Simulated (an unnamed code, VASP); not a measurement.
**Two plane-wave programs on Al7GeN8**

The input INCAR:

```
PREC = Accurate
ENCUT = 520
EDIFF = 1E-7
ISMEAR = 0
SIGMA = 0.01
LREAL = False
LASPH = True
NELM = 200
ALGO = Normal
ISIF = 2
LWAVE = False
LCHARG = False
ISPIN = 2
MAGMOM = 0.2 0 0 0 0 0 0 0 0.2 0 0 0 0.2 0.2 0 0.2
LORBIT = 11
GGA = PE
IBRION = 2
NSW = 65
EDIFFG = -0.025
GGA_COMPAT = False
NELMIN = 4
KPAR = 2
NCORE = 2
```

The input KPOINTS:

```
Automatic mesh
0
Gamma
  2 2 2
```

POSCAR

```
Al7GeN8
1.0
    0.0000000000      0.0000000000      5.0179604226
   -3.1302455678      5.4217443637      0.0000000000
   -3.1302455678     -5.4217443637      0.0000000000
Ge Al N
1 7 8
Direct
    1.0205628035      0.1844120716      0.3425588937
    0.9992286462      0.6666666667      0.3333333333
    0.9992286462      0.1666666667      0.8333333333
    0.9992286462      0.6666666667      0.8333333333
    0.4992286462      0.8333333333      0.1666666667
    0.4992286462      0.3333333333      0.1666666667
    0.4992286462      0.8333333333      0.6666666667
    0.4992286462      0.3333333333      0.6666666667
    0.3909523565      0.1699884460      0.3450381574
    0.3807713538      0.6666666667      0.3333333333
    0.3807713538      0.1666666667      0.8333333333
    0.3807713538      0.6666666667      0.8333333333
    0.8816161571      0.8418925244      0.1714186520
    0.8696221302      0.3329319056      0.1635816388
    0.8807713538      0.8333333333      0.6666666667
    0.8699968015      0.3460552715      0.6697346179
```

Input for the unnamed code:

```yaml
crystal:
  lattice:
    - [0.0, 0.0, 5.0179604226]
    - [-3.1302455678, 5.4217443637, 0.0]
    - [-3.1302455678, -5.4217443637, 0.0]
  atoms:
    - { symbol: Ge, position: [1.0205628035, 0.1844120716, 0.3425588937], spin: 0.2 }
    - { symbol: Al, position: [0.9992286462, 0.6666666667, 0.3333333333] }
    - { symbol: Al, position: [0.9992286462, 0.1666666667, 0.8333333333] }
    - { symbol: Al, position: [0.9992286462, 0.6666666667, 0.8333333333] }
    - { symbol: Al, position: [0.4992286462, 0.8333333333, 0.1666666667] }
    - { symbol: Al, position: [0.4992286462, 0.3333333333, 0.1666666667] }
    - { symbol: Al, position: [0.4992286462, 0.8333333333, 0.6666666667] }
    - { symbol: Al, position: [0.4992286462, 0.3333333333, 0.6666666667] }
    - { symbol: "N", position: [0.3909523565, 0.169988446, 0.3450381574], spin: 0.2 }
    - { symbol: "N", position: [0.3807713538, 0.6666666667, 0.3333333333] }
    - { symbol: "N", position: [0.3807713538, 0.1666666667, 0.8333333333] }
    - { symbol: "N", position: [0.3807713538, 0.6666666667, 0.8333333333] }
    - { symbol: "N", position: [0.8816161571, 0.8418925244, 0.171418652], spin: 0.2 }
    - { symbol: "N", position: [0.8696221302, 0.3329319056, 0.1635816388], spin: 0.2 }
    - { symbol: "N", position: [0.8807713538, 0.8333333333, 0.6666666667] }
    - { symbol: "N", position: [0.8699968015, 0.3460552715, 0.6697346179], spin: 0.2 }
  host:
    lattice:
      - [3.1302455678, 0.0, 0.0]
      - [-1.5651227839, 2.7108721818, 0.0]
      - [0.0, 0.0, 5.0179604226]
    atoms:
      - { symbol: Al, position: [0.3333333333, 0.6666666667, -0.0007713538] }
      - { symbol: Al, position: [0.6666666667, 0.3333333333, 0.4992286462] }
      - { symbol: "N", position: [0.3333333333, 0.6666666667, 0.3807713538] }
      - { symbol: "N", position: [0.6666666667, 0.3333333333, 0.8807713538] }
basis:
  ecutwfc: 420
  xc_grid: 2
kpoints:
  mp_grid: { grid: [2, 2, 2], shift: [0.0, 0.0, 0.0] }
hamiltonian:
  xc: pbe
scf:
  occupations: { method: gaussian, width: 0.01 }
output:
  forces: true
  stress: false
  eigenvalues: true
  populations: true
  charged_corrections:
    defect_position: [0.99922865, 0.16666667, 0.33333333]
    epsilon: [[8.2949, 0.0, 0.0], [0.0, 8.2949, 0.0], [0.0, 0.0, 9.8373]]
  write_density: true
  write_potential: true
  elf: true
  volumetric_format: npy
magnetization:
  spin_polarized: true
relax:
  adjacent_minimum: "off"
  f_tol: 0.025
  max_steps: 45
```

Alike in both runs: task relaxation of the atoms; functional PBE; k mesh 2 × 2 × 2; occupations gaussian, width 0.01 eV; collinear spin.

```csv
,VASP,unnamed code
version,VASP 6.6.1,unnamed code
potentials or method,"VASP PAW PBE potentials, release 64 (Ge_d, Al, N), cutoff 520 eV","scalar-relativistic, plane waves, PAW"
valence electrons in the cell,75,75
```

```csv
,VASP,unnamed code,unnamed code less VASP
net moment per atom (μB),0.00,0.00,0.000
```

The unnamed code's warnings: filled band counts differ across k points, seeded moment not kept.

The k mesh is coarse, so the values compare programs but aren't converged.

How long it took:

- unnamed code: 27 s of wall time on 2 threads of an Intel Xeon 6975P-C (Granite Rapids), started by `dft run input.yaml --threads 2 --pin off --max-ram 5120MiB --backend cpu --events-out ev --progress --plain --runs-dir out`.

Each time is that of a single run on a shared host, so it is rough. The unnamed code's time covers its whole relaxation, of 9 steps. The unnamed code was a development build.
